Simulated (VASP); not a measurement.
# Al3Cu (P4/mmm) in VASP: a series of runs

The runs below take Al3Cu through single point, relaxation of cell and atoms, with PBEsol.

All numbers are computed with VASP 6.6.1; they aren't measurements. Logs are shortened: lines on timing, memory, paths and dates and some standing lists are left out, and cuts for length are marked.

### 1 The cell of the first run

The structure is tetragonal, space group P4/mmm (No. 123). Conventional cell: a = 2.774 Å, b = 2.774 Å, c = 7.679 Å, α = 90.00°, β = 90.00°, γ = 90.00°. Within 4.0 Å of Al (site symmetry 4/mmm) lie 16 Al at 2.77 to 3.92 Å and 2 Cu at 3.84 Å. Within 3.5 Å of Al (site symmetry 4mm) lie 4 Cu at 2.60 Å and 9 Al at 2.77 to 3.40 Å. Within 3.4 Å of Cu (site symmetry 4/mmm) lie 8 Al at 2.60 Å and 4 Cu at 2.77 Å.

### 2 Single point, PBEsol (uniaxial strain along c: +1.0 %, then relaxed in part)

INCAR reads:

```
PREC = Accurate
ENCUT = 820
EDIFF = 1E-6
ISMEAR = 0
SIGMA = 0.1
LREAL = False
LASPH = True
NELM = 120
ALGO = Normal
ISIF = 2
LWAVE = False
LCHARG = True
GGA = PS
LELF = True
LVHAR = True
NBANDS = 22
GGA_COMPAT = False
```

KPOINTS reads:

```
regular mesh
0
Gamma
  18 18 8
```

POSCAR reads:

```
Al3Cu
1.0
    2.7742654156      0.0000000000      0.0000000000
    0.0000000000      2.7742654156      0.0000000000
    0.0000000000      0.0000000000      7.6789866823
Al Cu
3 1
Direct
    0.0000000000      0.0000000000      0.5000000000
    0.5000000000      0.5000000000      0.2216147452
    0.5000000000      0.5000000000      0.7783852548
    0.0000000000      0.0000000000      0.0000000000
```

Potentials or basis: VASP PAW PBE potentials, release 64 (Al, Cu_sv_GW).

The run is started by

```bash
cat potpaw_PBE.64/Al/POTCAR potpaw_PBE.64/Cu_sv_GW/POTCAR > POTCAR
mpirun -np 1 vasp_std > vasp.out
```

OUTCAR:

```text
PREC = Accurate
   ENCUT = 820
   EDIFF = 1E-6
   ISMEAR = 0
   LREAL = False
   LASPH = True
   NELM = 120
   ISIF = 2
   GGA = PS

 ion  position               nearest neighbor table
   1  0.000  0.000  0.500-   2 2.90   3 2.90   2 2.90   3 2.90   2 2.90   3 2.90   2 2.90   3 2.90

   2  0.500  0.500  0.222-   4 2.60   4 2.60   4 2.60   4 2.60   1 2.90   1 2.90   1 2.90   1 2.90

   3  0.500  0.500  0.778-   4 2.60   4 2.60   4 2.60   4 2.60   1 2.90   1 2.90   1 2.90   1 2.90

   4  0.000  0.000  0.000-   2 2.60   3 2.60   2 2.60   3 2.60   2 2.60   3 2.60   2 2.60   3 2.60

  LATTYP: Found a simple tetragonal cell.
 ALAT       =     2.7742654156
 C/A-ratio  =     2.7679351223

  Lattice vectors:

 A1 = (   2.7742654156,   0.0000000000,   0.0000000000)
 A2 = (   0.0000000000,   2.7742654156,   0.0000000000)
 A3 = (   0.0000000000,   0.0000000000,   7.6789866823)

Analysis of symmetry for initial positions (statically):
=====================================================================
 Subroutine PRICEL returns:
 Original cell was already a primitive cell.

 Routine SETGRP: Setting up the symmetry group for a
 simple tetragonal supercell.

 Subroutine GETGRP returns: Found 16 space group operations
 (whereof 16 operations were pure point group operations)
 out of a pool of 16 trial point group operations.

The static configuration has the point symmetry D_4h.

Analysis of symmetry for dynamics (positions and initial velocities):
=====================================================================
 Subroutine PRICEL returns:
 Original cell was already a primitive cell.

 Routine SETGRP: Setting up the symmetry group for a
 simple tetragonal supercell.

 Subroutine GETGRP returns: Found 16 space group operations
 (whereof 16 operations were pure point group operations)
 out of a pool of 16 trial point group operations.

The dynamic configuration has the point symmetry D_4h.

 Subroutine INISYM returns: Found 16 space group operations
 (whereof 16 operations are pure point group operations),
 and found     1 'primitive' translations

----------------------------------------------------------------------------------------

                                     Primitive cell

  volume of cell :      59.1017

  direct lattice vectors                    reciprocal lattice vectors
     2.774265416  0.000000000  0.000000000     0.360455778  0.000000000  0.000000000
     0.000000000  2.774265416  0.000000000     0.000000000  0.360455778  0.000000000
     0.000000000  0.000000000  7.678986682     0.000000000  0.000000000  0.130225516

  length of vectors
     2.774265416  2.774265416  7.678986682     0.360455778  0.360455778  0.130225516

  position of ions in fractional coordinates (direct lattice)
     0.000000000  0.000000000  0.500000000
     0.500000000  0.500000000  0.221614745
     0.500000000  0.500000000  0.778385255
     0.000000000  0.000000000  0.000000000

  ion indices of the primitive-cell ions
   primitive index   ion index
                 1           1
                 2           2
                 3           3
                 4           4

----------------------------------------------------------------------------------------

 KPOINTS: regular mesh

Automatic generation of k-mesh.
 Grid dimensions read from file:
 generate k-points for:   18   18    8

 Generating k-lattice:

  Cartesian coordinates                     Fractional coordinates (reciprocal lattice)
     0.020025321  0.000000000  0.000000000     0.055555556  0.000000000  0.000000000
     0.000000000  0.020025321  0.000000000     0.000000000  0.055555556  0.000000000
     0.000000000  0.000000000  0.016278189     0.000000000  0.000000000  0.125000000

  Length of vectors
     0.020025321  0.020025321  0.016278189

  Shift w.r.t. Gamma in fractional coordinates (k-lattice)
     0.000000000  0.000000000  0.000000000

 Subroutine IBZKPT returns following result:
 ===========================================

 Found    275 irreducible k-points:

 Following reciprocal coordinates:
            Coordinates               Weight
  0.000000  0.000000  0.000000      1.000000
  0.055556  0.000000  0.000000      4.000000
  0.111111  0.000000  0.000000      4.000000
  0.166667  0.000000  0.000000      4.000000
  0.222222  0.000000  0.000000      4.000000
  0.277778  0.000000  0.000000      4.000000
[... 16 lines left out ...]
  0.277778  0.111111  0.000000      8.000000
  0.333333  0.111111  0.000000      8.000000
 [... further k-points ...]
   k-points           NKPTS =    275   k-points in BZ     NKDIM =    275   number of bands    NBANDS=     22
   number of dos      NEDOS =    301   number of ions     NIONS =      4
   total plane-waves  NPLWV =  56448
   dimension x,y,z NGX =    28 NGY =   28 NGZ =   72
   dimension x,y,z NGXF=    56 NGYF=   56 NGZF=  144
   ions per type =               3   1
   NGX,Y,Z   is equivalent  to a cutoff of  16.78, 16.78, 15.59 a.u.
   NGXF,Y,Z  is equivalent  to a cutoff of  33.56, 33.56, 31.18 a.u.
 SYSTEM =  unknown system
   PREC   = accura    normal or accurate (medium, high low for compatibility)
   ISTART =      0    job   : 0-new  1-cont  2-samecut
   ICHARG =      2    charge: 1-file 2-atom 10-const
   ISPIN  =      1    spin polarized calculation?
   LNONCOLLINEAR =      F non collinear calculations
   LSORBIT =      F    spin-orbit coupling
   LASPH  =      T    aspherical Exc in radial PAW
   ENCUT  =  820.0 eV  60.27 Ry    7.76 a.u.   6.48  6.48 17.93*2*pi/ulx,y,z
   NELM   =    120;   NELMIN=  2; NELMDL= -5     # of ELM steps
   EDIFF  = 0.1E-05   stopping-criterion for ELM
   LREAL  =      F    real-space projection
   EDIFFG = 0.1E-04   stopping-criterion for IOM
   NSW    =      0    number of steps for IOM
   IBRION =     -1    ionic relax: 0-MD 1-quasi-New 2-CG
   NFREE  =      0    steps in history (QN), initial steepest desc. (CG)
   ISIF   =      2    stress and relaxation
   ISYM   =      2    0-nonsym 1-usesym 2-fastsym
   POTIM  = 0.5000    time-step for ionic-motion
   TEBEG  =    0.0;   TEEND  =   0.0 temperature during run
   PSTRESS=    0.0 pullay stress
   NELECT =      28.0000    total number of electrons
   NUPDOWN=      -1.0000    fix difference up-down
   EMIN   =  10.00;   EMAX   =-10.00  energy-range for DOS
   EFERMI =   0.00;   METHOD = LEGACY
   ISMEAR =     0;   SIGMA  =   0.10  broadening in eV -4-tet -1-fermi 0-gaus
   EFERMI_NEDOS =   21; number of points for ismear=-14 and -15
   IALGO  =     38    algorithm
   IMIX   =      4    mixing-type and parameters
     AMIX     =   0.40;   BMIX     =  1.00
     AMIX_MAG =   1.60;   BMIX_MAG =  1.00
  volume/ion in A,a.u.               =      14.78        99.71
  Fermi-wavevector in a.u.,A,eV,Ry     =   1.276226  2.411717 22.160521  1.628752
  Thomas-Fermi vector in A             =   2.408894
   LORBIT       =      0    0 simple, 1 ext, 2 COOP (PROOUT), +10 PAW based schemes
   GGA     = PS    functional components
   LHFCALC =     F    Hartree Fock is set to
   AEXX    =    0.0000 exact exchange contribution
   IVDW    =     0    specifies the selected vdW correction
   LEPSILON=     F    determine dielectric tensor
   LRPA    =     F    only Hartree local field effects (RPA)
 non-spin polarized calculation
 Gauss-broadening in eV      SIGMA  =   0.10
  energy-cutoff  :      820.00
  volume of cell :       59.10
 maximum number of plane-waves:      3208
 NGX is ok and might be reduce to    28

 number of electron      27.9999996 magnetization

 Free energy of the ion-electron system (eV)
  ---------------------------------------------------
  ext. energy  EPLUGINS =         0.00000000
  ---------------------------------------------------
  free energy    TOTEN  =       -17.05957256 eV

  energy without entropy =      -17.05491022  energy(sigma->0) =      -17.05724139

 E-fermi :   8.3487     XC(G=0): -11.0467

 val. band max:        8.3368402328   @ k =   0.5000   0.3889   0.1250
 cond. band min:       8.3557671993   @ k =   0.3333   0.0000   0.1250
 fundamental gap:      0.0189269665
 Fermi energy:         8.3486939139

 k-point     1 :       0.0000    0.0000    0.0000
  band No.  band energies     occupation
      1    -104.9669      2.00000
      2     -62.5303      2.00000
      3     -62.4480      2.00000
      4     -62.4480      2.00000
      5      -2.8415      2.00000
      6      -0.4873      2.00000
[... 14 lines left out ...]
     21      17.5513      0.00000
     22      17.5513      0.00000

 k-point     2 :       0.0556    0.0000    0.0000
  band No.  band energies     occupation
      1    -104.9669      2.00000
      2     -62.5303      2.00000
      3     -62.4487      2.00000
      4     -62.4480      2.00000
      5      -2.7815      2.00000
      6      -0.4330      2.00000
[... 14 lines left out ...]
     21      17.6164      0.00000
     22      17.8460      0.00000

 k-point     3 :       0.1111    0.0000    0.0000
  band No.  band energies     occupation
      1    -104.9668      2.00000
      2     -62.5303      2.00000
      3     -62.4505      2.00000
      4     -62.4479      2.00000
      5      -2.6018      2.00000
      6      -0.2710      2.00000
[... 14 lines left out ...]
     21      17.8105      0.00000
     22      18.1745      0.00000

 k-point     4 :       0.1667    0.0000    0.0000
  band No.  band energies     occupation
      1    -104.9666      2.00000
      2     -62.5300      2.00000
      3     -62.4532      2.00000
      4     -62.4477      2.00000
      5      -2.3033      2.00000
      6      -0.0036      2.00000
[... 14 lines left out ...]
     21      18.1305      0.00000
     22      18.3117      0.00000

 k-point     5 :       0.2222    0.0000    0.0000
  band No.  band energies     occupation
      1    -104.9663      2.00000
      2     -62.5297      2.00000
      3     -62.4567      2.00000
      4     -62.4473      2.00000
      5      -1.8878      2.00000
      6       0.3647      2.00000
[... 14 lines left out ...]
     21      18.1626      0.00000
     22      18.2927      0.00000

 k-point     6 :       0.2778    0.0000    0.0000
  band No.  band energies     occupation
      1    -104.9661      2.00000
      2     -62.5295      2.00000
      3     -62.4605      2.00000
      4     -62.4471      2.00000
      5      -1.3577      2.00000
      6       0.8251      2.00000
[... 14 lines left out ...]
     21      18.1891      0.00000
     22      18.5894      0.00000

 k-point     7 :       0.3333    0.0000    0.0000
  band No.  band energies     occupation
      1    -104.9659      2.00000
      2     -62.5292      2.00000
      3     -62.4640      2.00000
      4     -62.4468      2.00000
      5      -0.7167      2.00000
      6       1.3597      2.00000
[... 324 lines left out ...]
      6      -0.0565      2.00000
[... 14 lines left out ...]
     21      18.8165      0.00000
     22      19.2956      0.00000

 k-point    21 :       0.1667    0.1111    0.0000
  band No.  band energies     occupation
      1    -104.9664      2.00000
      2     -62.5298      2.00000
      3     -62.4531      2.00000
      4     -62.4501      2.00000
      5      -2.0655      2.00000
      6       0.2087      2.00000
[... 14 lines left out ...]
     21      18.8751      0.00000
     22      19.6279      0.00000

 k-point    22 :       0.2222    0.1111    0.0000
  band No.  band energies     occupation
      1    -104.9662      2.00000
      2     -62.5295      2.00000
      3     -62.4566      2.00000
      4     -62.4498      2.00000
      5      -1.6516      2.00000
      6       0.5732      2.00000
[... 14 lines left out ...]
     21      17.8539      0.00000
     22      18.8984      0.00000

 k-point    23 :       0.2778    0.1111    0.0000
  band No.  band energies     occupation
      1    -104.9660      2.00000
      2     -62.5293      2.00000
      3     -62.4603      2.00000
      4     -62.4495      2.00000
      5      -1.1238      2.00000
      6       1.0272      2.00000
[... 14 lines left out ...]
     21      16.5698      0.00000
     22      17.8509      0.00000

 k-point    24 :       0.3333    0.1111    0.0000
  band No.  band energies     occupation
      1    -104.9658      2.00000
      2     -62.5290      2.00000
      3     -62.4637      2.00000
      4     -62.4493      2.00000
      5      -0.4858      2.00000
      6       1.5511      2.00000
[... 14 lines left out ...]
     21      16.3166      0.00000
     22      17.5353      0.00000

 [... further k-points ...]

------------------------ aborting loop because EDIFF is reached ----------------------------------------

  FORCE on cell =-STRESS in cart. coord.  units (eV):
  Direction    XX          YY          ZZ          XY          YZ          ZX
  --------------------------------------------------------------------------------------
  -------------------------------------------------------------------------------------
  Total       -0.0865878     -0.0865878     -0.8936407      0.0000000     -0.0000000      0.0000000
  in kB       -2.3472940     -2.3472940    -24.2255474      0.0000000     -0.0000000      0.0000000
  external PRESSURE =      -9.6400451 kB  Pullay stress =       0.0000000 kB

 VOLUME and BASIS-vectors are now :
 -----------------------------------------------------------------------------
  energy-cutoff  :      820.00
  volume of cell :       59.10
      direct lattice vectors                 reciprocal lattice vectors
     2.774265416  0.000000000  0.000000000     0.360455778  0.000000000  0.000000000
     0.000000000  2.774265416  0.000000000     0.000000000  0.360455778  0.000000000
     0.000000000  0.000000000  7.678986682     0.000000000  0.000000000  0.130225516

 POSITION                                       TOTAL-FORCE (eV/Angst)
 -----------------------------------------------------------------------------------
      0.00000      0.00000      3.83949         0.000000     -0.000000      0.000000
      1.38713      1.38713      1.70178         0.000000      0.000000     -0.001687
      1.38713      1.38713      5.97721        -0.000000     -0.000000      0.001687
      0.00000      0.00000      0.00000         0.000000     -0.000000      0.000000
 -----------------------------------------------------------------------------------
    total drift:                               -0.000000     -0.000000     -0.000000

  FREE ENERGIE OF THE ION-ELECTRON SYSTEM (eV)
  ---------------------------------------------------
  free  energy   TOTEN  =       -17.0595725616 eV

  energy  without entropy=      -17.0549102211  energy(sigma->0) =      -17.05724139
```

It took 11 min on 1 thread of AMD EPYC 7R13 (Zen 3), shared host; peak memory 0.83 GiB.

Results:

- Free energy: -17.0596 eV
- Pressure: -1.0 GPa
- Band gap on the k mesh: zero (bands 14 and 15 overlap by 5.75 eV)

Levels at points of the mesh, in eV from the Fermi level:
| k point | band 10 | band 11 | band 12 | band 13 | band 14 | band 15 | band 16 | band 17 | band 18 | band 19 |
| --- | --- | --- | --- | --- | --- | --- | --- | --- | --- | --- |
| (0.00, 0.00, 0.00) | -3.59 | -3.59 | -3.19 | -1.97 | 0.29 | 6.46 | 6.74 | 6.74 | 7.94 | 9.06 |
| (0.50, 0.00, 0.00) | -4.05 | -3.67 | -3.67 | -3.49 | -2.39 | -1.87 | 2.51 | 3.74 | 3.78 | 4.90 |
| (0.50, 0.50, 0.00) | -2.46 | -2.46 | -0.39 | -0.32 | 0.14 | 0.14 | 0.51 | 0.51 | 0.77 | 2.01 |
| (0.00, 0.00, 0.50) | -3.59 | -3.59 | -3.56 | -3.19 | 3.76 | 5.29 | 6.45 | 7.31 | 7.31 | 7.40 |
| (0.50, 0.00, 0.50) | -4.25 | -3.67 | -3.49 | -2.59 | -1.13 | -1.06 | 0.02 | 0.69 | 8.39 | 8.45 |
| (0.50, 0.50, 0.50) | -1.80 | -1.80 | -1.59 | -1.59 | -0.47 | -0.43 | 0.67 | 1.65 | 3.26 | 3.26 |

Caveat: the cell differs from its parent crystal (uniaxial strain along c: +1.0 %, then relaxed in part); the PAW data sets were made with another functional, which shifts forces and pressure a little.

### 3 Relaxation of cell and atoms, PBEsol

This run uses another cell than the first one, of 14.50 Å³/atom.

INCAR reads:

```
SYSTEM = Al3Cu
  PREC = Accurate
  ENCUT = 600
  EDIFF = 1E-6
  ISMEAR = 0
  SIGMA = 0.1
  LREAL = .False.
  LASPH = .True.
  NELM = 60
  ALGO = Fast
  ISIF = 3
  LWAVE = .False.
  LCHARG = .False.
  GGA = PS
  IBRION = 2
  NSW = 100
  EDIFFG = -0.005
```

KPOINTS reads:

```
Automatic mesh
0
Gamma
  16 16 6
  0 0 0
```

POSCAR reads:

```
Al3Cu
1.0
    2.7784054294      0.0000000000      0.0000000000
    0.0000000000      2.7784054294      0.0000000000
    0.0000000000      0.0000000000      7.5134034100
Al Cu
3 1
Direct
    0.0000000000      0.0000000000      0.5000000000
    0.5000000000      0.5000000000      0.2261155100
    0.5000000000      0.5000000000      0.7738844900
    0.0000000000      0.0000000000      0.0000000000
```

Potentials or basis: VASP PAW PBE potentials, release 64 (Al, Cu).

The run is started by

```bash
cat potpaw_PBE.64/Al/POTCAR potpaw_PBE.64/Cu/POTCAR > POTCAR
mpirun -np 1 vasp_std > vasp.out
```

Run time: 12 min. Hardware: 1 thread of AMD EPYC 9R45 (Zen 5), shared host; peak memory 0.3 GiB.

Results (log left out):

- Free energy: -16.9592 eV
- Relaxed volume: 14.71 Å³/atom
- Relaxed cell: a = 2.781 Å, b = 2.781 Å, c = 7.608 Å, α = 90.00°, β = 90.00°, γ = 90.00°
- Space group after relaxing (to 0.1 Å): P4/mmm (No. 123)
- Energy gained by relaxing: 3.0 meV/atom
- Ionic steps: 16
- Pressure after relaxing: 0.0 GPa
- Largest force after relaxing: 0.004 eV/Å
- Band gap on the k mesh: zero (bands 10 and 11 overlap by 6.08 eV)

Forces in eV/Å, atoms in the order of the input:
```
Al   0.000  0.000  0.000
Al   0.000  0.000  0.004
Al   0.000  0.000 -0.004
Cu   0.000  0.000  0.000
```

Step by step:
```tsv
step	energy change (eV)	largest force (eV/Å)	pressure (GPa)	volume (Å³)
1	0.0000	0.2020	1.14	58.00
2	-0.0065	0.1675	-0.24	58.87
3	-0.0067	0.1561	-0.89	59.19
4	-0.0068	0.1604	-0.60	59.07
5	-0.0106	0.0866	-0.08	58.94
6	-0.0117	0.0399	0.01	58.86
7	-0.0111	0.0569	0.63	58.70
8	-0.0119	0.0136	0.20	58.81
9	-0.0119	0.0015	-0.29	58.99
10	-0.0120	0.0092	-0.04	58.88
11	-0.0120	0.0025	-0.09	58.87
12	-0.0120	0.0031	-0.07	58.87
13	-0.0120	0.0062	0.13	58.80
14	-0.0120	0.0039	0.29	58.85
15	-0.0120	0.0033	-0.06	58.86
16	-0.0120	0.0036	0.05	58.86
```

Final structure:
```xyz
4
Lattice="2.7814 0.0000 0.0000 0.0000 2.7814 0.0000 0.0000 0.0000 7.6079" Properties=species:S:1:pos:R:3 pbc="T T T"
Al    0.0000    0.0000    3.8039
Al    1.3907    1.3907    1.6815
Al    1.3907    1.3907    5.9263
Cu    0.0000    0.0000    0.0000
```

Levels at points of the mesh, in eV from the Fermi level:
| k point | band 7 | band 8 | band 9 | band 10 | band 11 | band 12 | band 13 | band 14 |
| --- | --- | --- | --- | --- | --- | --- | --- | --- |
| (0.00, 0.00, 0.00) | -3.66 | -3.27 | -1.83 | 0.45 | 6.38 | 6.62 | 6.62 | 7.91 |
| (0.50, 0.00, 0.00) | -3.74 | -3.69 | -3.56 | -2.39 | -1.92 | 2.63 | 3.84 | 3.92 |
| (0.50, 0.50, 0.00) | -2.52 | -0.45 | -0.39 | 0.13 | 0.13 | 0.51 | 0.51 | 0.74 |
| (0.00, 0.00, 0.50) | -3.66 | -3.55 | -3.27 | 4.01 | 5.52 | 6.37 | 7.20 | 7.20 |
| (0.50, 0.00, 0.50) | -3.74 | -3.56 | -2.64 | -1.05 | -1.03 | 0.05 | 0.75 | 8.60 |
| (0.50, 0.50, 0.50) | -1.84 | -1.63 | -1.63 | -0.53 | -0.50 | 0.62 | 1.59 | 3.28 |

Caveat: the PAW data sets were made with another functional, which shifts forces and pressure a little.
